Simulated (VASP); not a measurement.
Write the native input for VASP 6.6.1 that does the following.

* Task: single point
* Functional: r2SCAN
* Potentials or basis: VASP PAW PBE potentials, release 64 (Ti_sv, O)
* Cutoff: 580 eV
* k mesh: 5 × 5 × 4
* Occupations: fermi-dirac, width 0.1 eV
* Spin: collinear spin
* Starting moments: [1.0, 0.0, 0.0, 0.0] μB
* Dipole correction: no
* Further INCAR settings: ALGO = Normal; EDIFF = 1e-06; NBANDS = 27

The system is TiO3.

```
Ti O
1.0
     3.96746   -0.02953    0.03158
    -0.02953    3.95035   -0.03131
     0.03375   -0.03347    4.24170
Ti O
1 3
Cartesian
  1.9875 1.9312 2.2534
  1.9574 1.9541 0.5225
  1.9937 3.9062 2.6068
  0.0247 1.9487 2.5751
```

One way to write it, as run:

POSCAR

```
TiO3
1.0
    3.9674570000     -0.0295270000      0.0315780000
   -0.0295270000      3.9503460000     -0.0313140000
    0.0337490000     -0.0334670000      4.2417040000
Ti O
1 3
Direct
    0.5001340000      0.4971060000      0.5311910000
    0.4960250000      0.4994230000      0.1231740000
    0.5046830000      0.9978420000      0.6181740000
    0.0047290000      0.4985170000      0.6107370000
```

INCAR.step1

```
ALGO = Normal ; EDIFF = 1E-5
ENCUT = 580 ; GGA = PE
GGA_COMPAT = False ; ISMEAR = -1
ISPIN = 2 ; LASPH = True
LCHARG = False ; LMAXMIX = 4
LREAL = False ; LWAVE = True
MAGMOM = 1 0 0 0 ; NBANDS = 27
NELM = 200 ; PREC = Accurate
SIGMA = 0.1
```

INCAR.step2

```
ALGO = Normal ; EDIFF = 1E-6
ENCUT = 580 ; GGA_COMPAT = False
ISIF = 2 ; ISMEAR = -1
ISPIN = 2 ; ISTART = 1
LASPH = True ; LCHARG = True
LELF = True ; LMAXMIX = 4
LMIXTAU = True ; LORBIT = 11
LREAL = False ; LVHAR = True
LWAVE = False ; MAGMOM = 1 0 0 0
METAGGA = R2SCAN ; NBANDS = 27
NELM = 200 ; PREC = Accurate
SIGMA = 0.1
```

KPOINTS

```
k-points
0
Gamma
  5 5 4
```

Potentials or basis: VASP PAW PBE potentials, release 64 (Ti_sv, O).

Launch:

```sh
$ cat potpaw_PBE.64/Ti_sv/POTCAR potpaw_PBE.64/O/POTCAR > POTCAR
$ cp INCAR.step1 INCAR
$ mpirun -np 1 vasp_std > vasp.out
$ cp INCAR.step2 INCAR
$ mpirun -np 1 vasp_std > vasp.out
```

It gave:

```
Pressure                                              : -10.4 GPa
Largest force                                         : 1.895 eV/Å
Band gap on the k mesh                                : zero (filled and empty bands overlap)
Net moment                                            : 0.00 μB per cell
Valence electrons inside the program's atomic spheres : Ti 10.20; O 4.91, 4.87 (each value once)
```

Caveat: the k points lie up to 0.37 Å⁻¹ apart, too coarse for converged energies and pressures of a metal; the PAW data sets were made with another functional, which shifts forces and pressure a little; semilocal functionals often make such compounds metallic where correlation or magnetic order opens a gap, which also shifts bond lengths.

Run time: 40 min on 1 thread of Oxide Virtual Turin-like Processor, with other jobs on the host, peak memory 0.31 GiB.
